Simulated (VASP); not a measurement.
Input of a VASP 6.6.1 run:

The input INCAR:

```
SYSTEM = GaSb
PREC = Accurate
ENCUT = 500
EDIFF = 1E-6
ISMEAR = 0
SIGMA = 0.01
LREAL = .FALSE.
LASPH = .TRUE.
NELM = 120
ALGO = Normal
ISIF = 2
LWAVE = .FALSE.
LCHARG = .FALSE.
GGA = PS
NBANDS = 16
GGA_COMPAT = .FALSE.
```

The input KPOINTS:

```
Automatic mesh
0
G
  10 10 10
  0 0 0
```

Contents of POSCAR:

```
GaSb
1.0
    0.0000000000      3.0556103173      3.0556103173
    3.0556103173      0.0000000000      3.0556103173
    3.0556103173      3.0556103173      0.0000000000
Ga Sb
1 1
Direct
    0.0000000000      0.0000000000      0.0000000000
    0.2500000000      0.2500000000      0.2500000000
```

Potentials or basis: VASP PAW PBE potentials, release 64 (Ga_d, Sb).

Launch:

```sh
$ cat potpaw_PBE.64/Ga_d/POTCAR potpaw_PBE.64/Sb/POTCAR > POTCAR
$ mpirun -np 1 vasp_std > vasp.out
```

Q: Predict the band gap on the k mesh.

A: 0.01 eV.

Q: Estimate the pressure.

A: 0.1 GPa.

Caveat: semilocal functionals underestimate gaps, and a narrow one can read as zero; the PAW data sets were made with another functional, which shifts forces and pressure a little; spin-orbit coupling is left out, which moves the levels of the heavy elements. A k mesh can miss the band edges.

Cost: the PBEsol single point behind this (2 atoms in its input) took 25 s on one MPI rank of Intel Xeon 8481C. The host was shared with other jobs, which can slow a run.
